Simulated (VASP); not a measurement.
Wanted: the native input for a VASP 6.6.1 run.

```
Task                   : single point
Functional             : r2SCAN
Potentials or basis    : VASP PAW PBE potentials, release 64 (Te, Pb_d)
Cutoff                 : 550 eV
k mesh                 : 6 × 6 × 6
Occupations            : gaussian, width 0.01 eV
Spin                   : no spin polarisation
Dipole correction      : no
Further INCAR settings : ALGO = Normal; EDIFF = 1e-06; NBANDS = 17
```

Crystal: TePb.

```
CELL_PARAMETERS angstrom
0.00000 3.26786 3.26786
3.26786 0.00000 3.26786
3.26786 3.26786 0.00000
ATOMIC_POSITIONS crystal
Te 0.50000 0.50000 0.50000
Pb 0.00000 0.00000 0.00000
```

These files were run (other wordings do the same):

POSCAR

```
TePb
1.0
    0.0000000000      3.2678555508      3.2678555508
    3.2678555508      0.0000000000      3.2678555508
    3.2678555508      3.2678555508      0.0000000000
Te Pb
1 1
Direct
    0.5000000000      0.5000000000      0.5000000000
    0.0000000000      0.0000000000      0.0000000000
```

INCAR.step1

```
  ALGO = Normal
  EDIFF = 1E-5
  ENCUT = 550
  GGA = PE
  GGA_COMPAT = False
  ISMEAR = 0
  LASPH = True
  LCHARG = False
  LREAL = False
  LWAVE = True
  NBANDS = 17
  NELM = 120
  PREC = Accurate
  SIGMA = 0.01
```

INCAR.step2

```
  ALGO = Normal
  EDIFF = 1E-6
  ENCUT = 550
  GGA_COMPAT = False
  ISIF = 2
  ISMEAR = 0
  ISTART = 1
  LASPH = True
  LCHARG = False
  LMIXTAU = True
  LREAL = False
  LWAVE = False
  METAGGA = R2SCAN
  NBANDS = 17
  NELM = 120
  PREC = Accurate
  SIGMA = 0.01
```

KPOINTS

```
k-points
0
Gamma
  6 6 6
```

Potentials or basis: VASP PAW PBE potentials, release 64 (Te, Pb_d).

The run is started by

```console
$ cat potpaw_PBE.64/Te/POTCAR potpaw_PBE.64/Pb_d/POTCAR > POTCAR
$ cp INCAR.step1 INCAR
$ mpirun -np 1 vasp_std > vasp.out
$ cp INCAR.step2 INCAR
$ mpirun -np 1 vasp_std > vasp.out
```

It gave:

```
Pressure               : 0.0 GPa
Band gap on the k mesh : 1.09 eV
```

Caveat: the PAW data sets were made with another functional, which shifts forces and pressure a little; spin-orbit coupling is left out, which moves the levels of the heavy elements.

It took 74 s on 1 thread of Intel(R) Xeon(R) Processor (Emerald Rapids), on a shared host, peak memory 0.22 GiB.
